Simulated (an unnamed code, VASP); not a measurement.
# One calculation of Mg, two programs

```
Mg
1.0
     2.97633    0.00000    0.00000
    -1.48817    2.57758    0.00000
     0.00000    0.00000    2.97100
Mg
1
Direct
  0.00000 0.00000 0.00000
```

Alike in both runs: task single point; functional r2SCAN; k mesh 15 × 15 × 14; occupations gaussian, width 0.1 eV; no spin polarisation.

|  | VASP | unnamed code |
| --- | --- | --- |
| version | VASP 6.6.1 | unnamed code |
| potentials or method | VASP PAW PBE potentials, release 64 (Mg) | scalar-relativistic, plane waves, PAW |
| plane-wave cutoff (eV) | 520 | 500 |
| valence electrons in the cell | 2 | 10 |

|  | VASP | unnamed code | unnamed code less VASP |
| --- | --- | --- | --- |
| gap on the k mesh at the Fermi level (eV) | none | none | - |
| pressure (GPa) | 3.2 | 3.4 | +0.22 |
| traceless stress, the component that is largest in VASP (GPa) | -1.52 | -1.58 | -0.061 |

VASP's potentials were made for PBE, not for r2SCAN. A gap of «none» marks a metal or a gap that the smearing closes. With one functional, cell and mesh, what is left measures potentials, basis and numerics. VASP's potentials hold 2 valence electrons a cell and the unnamed code's 10, so a difference there can come from the potentials and not from the codes.

Run times:

|  | VASP | unnamed code |
| --- | --- | --- |
| wall time | not given | 7.9 s |
| run on | 1 core | 1 thread |
| processor | Intel Xeon 8259CL | not recorded |
| launch command | `mpirun -np 1 vasp_std > vasp.out` | `dft run input.yaml --threads 1 --pin off --max-ram 1331MiB --backend cpu --events-out ev --progress --plain --runs-dir out` |

Each time is that of a single run on a shared host, so it is rough. A time includes anything else that the run computed. The unnamed code was a development build.
